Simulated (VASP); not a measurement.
## Zr3W4Se: single point with PBE

Crystal: Zr3W4Se.

```xyz
8
Lattice="3.2308 0.0000 0.0000 0.0000 3.2308 0.0000 0.0000 0.0000 14.3539" Properties=species:S:1:pos:R:3 pbc="T T T"
Zr    1.6154    1.6154   12.3464
Zr    0.0000    0.0000    4.0563
Zr    1.6154    1.6154    1.7560
W     1.6154    1.6154    5.8814
W     0.0000    0.0000    7.3677
W     1.6154    1.6154    9.0287
W     0.0000    0.0000   10.5057
Se    0.0000    0.0000    0.0860
```

| Property | Result |
| --- | --- |
| Program | VASP 6.6.1 |
| Task | single point |
| Functional | PBE |
| Potentials or basis | VASP PAW PBE potentials, release 64 (Zr_sv, W_sv, Se) |
| Cutoff | 520 eV |
| k mesh | 5 × 5 × 2 |
| Occupations | gaussian, width 0.2 eV |
| Spin | no spin polarisation |

```json
{
 "Pressure": "0.3 GPa",
 "Largest force": "0.052 eV/Å",
 "Band gap on the k mesh": "zero (bands 49 and 50 overlap by 0.27 eV)"
}
```

Forces on the atoms (eV/Å):
```
Zr   0.000  0.000 -0.020
Zr   0.000  0.000  0.007
Zr   0.000  0.000  0.052
W    0.000  0.000 -0.048
W    0.000  0.000  0.011
W    0.000  0.000 -0.007
W    0.000  0.000  0.032
Se   0.000  0.000 -0.027
```

Levels at points of the mesh, in eV from the Fermi level:
```csv
k point,band 45,band 46,band 47,band 48,band 49,band 50,band 51,band 52,band 53,band 54
"(0.00, 0.00, 0.00)",-0.64,-0.61,-0.33,-0.33,-0.08,0.42,0.42,0.46,0.86,1.22
"(0.00, 0.00, 0.50)",-0.61,-0.49,-0.34,-0.34,-0.03,0.46,0.47,0.47,0.74,1.12
```

Wall time 75 s on 1 thread of Intel(R) Xeon(R) 6975P-C (Granite Rapids), with other jobs on the host, peak memory 0.29 GiB.

Caveat: the k points lie up to 0.39 Å⁻¹ apart; spin-orbit coupling is left out, which moves the levels of the heavy elements.
